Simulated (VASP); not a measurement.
Set up this calculation in VASP 6.6.1, as the native input.

| Property | Result |
| --- | --- |
| Task | single point |
| Functional | PBE |
| Potentials or basis | VASP PAW PBE potentials, release 64 (Mg_sv, O) |
| Cutoff | 840 eV |
| k mesh | 8 × 8 × 8 |
| Occupations | gaussian, width 0.05 eV |
| Spin | no spin polarisation |
| Dipole correction | no |
| Further INCAR settings | ALGO = Normal; EDIFF = 1e-06; NBANDS = 15 |

The structure of MgO lies in POSCAR:

```
MgO
1.0
    0.0000000000      2.1085000000      2.1085000000
    2.1085000000      0.0000000000      2.1085000000
    2.1085000000      2.1085000000      0.0000000000
Mg O
1 1
Direct
    0.0000000000      0.0000000000      0.0000000000
    0.5000000000      0.5000000000      0.5000000000
```

These files were run (other wordings do the same):

INCAR

```
SYSTEM = MgO
PREC = Accurate
ENCUT = 840
EDIFF = 1E-6
ISMEAR = 0
SIGMA = 0.05
LREAL = .FALSE.
LASPH = .TRUE.
NELM = 120
ALGO = Normal
ISIF = 2
LWAVE = .FALSE.
LCHARG = .TRUE.
GGA = PE
LELF = .TRUE.
LVHAR = .TRUE.
NBANDS = 15
GGA_COMPAT = .FALSE.
```

KPOINTS

```
regular mesh
0
G
  8 8 8
  0 0 0
```

Potentials or basis: VASP PAW PBE potentials, release 64 (Mg_sv, O).

Command:

```sh
$ cat potpaw_PBE.64/Mg_sv/POTCAR potpaw_PBE.64/O/POTCAR > POTCAR
$ mpirun -np 1 vasp_std > vasp.out
```

Results of the run:

* Pressure: 4.2 GPa
* Band gap on the k mesh: 4.71 eV

Caveat: the cell stands under pressure.

It took 13 s on 1 thread of AMD EPYC 7R13 Processor (Zen 3), with other jobs on the host, peak memory 0.13 GiB.
